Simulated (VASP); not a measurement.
Write the native input for VASP 6.6.1 that does the following.

| Property | Result |
| --- | --- |
| Task | single point |
| Functional | PBE |
| Potentials or basis | VASP PAW PBE potentials, release 64 (Ba_sv, S) |
| Cutoff | 520 eV |
| k mesh | 8 × 8 × 6 |
| Occupations | gaussian, width 0.05 eV |
| Spin | no spin polarisation |
| Dipole correction | no |
| Further INCAR settings | ALGO = Normal; EDIFF = 1e-06; NBANDS = 24 |

The structure of BaS lies in POSCAR:

```
BaS
1.0
    4.4123825862      0.0000000000      0.0000000000
   -2.2061912931      3.8212354109      0.0000000000
    0.0000000000      0.0000000000      7.7539147376
Ba S
2 2
Direct
    0.3333333333      0.6666666667      0.2500000000
    0.6666666667      0.3333333333      0.7500000000
    0.0000000000      0.0000000000      0.0000000000
    0.0000000000      0.0000000000      0.5000000000
```

These files were run (other wordings do the same):

INCAR

```
ALGO = Normal
EDIFF = 1E-6
ENCUT = 520
GGA = PE
ISIF = 2
ISMEAR = 0
LASPH = True
LCHARG = False
LREAL = False
LWAVE = False
NBANDS = 24
NELM = 60
PREC = Accurate
SIGMA = 0.05
```

KPOINTS

```
k-points
0
Gamma
  8 8 6
```

Potentials or basis: VASP PAW PBE potentials, release 64 (Ba_sv, S).

Command:

```sh
$ cat potpaw_PBE.64/Ba_sv/POTCAR potpaw_PBE.64/S/POTCAR > POTCAR
$ mpirun -np 1 vasp_std > vasp.out
```

It gave:

The pressure is 0.6 GPa. The band gap on the k mesh is 1.91 eV (least direct gap 2.20 eV).

Caveat: spin-orbit coupling is left out, which moves the levels of the heavy elements.

It took 110 s on 1 thread of Intel(R) Xeon(R) Platinum 8259CL CPU @ 2.50GHz (Skylake/Cascade Lake), with other jobs on the host, peak memory 0.32 GiB.
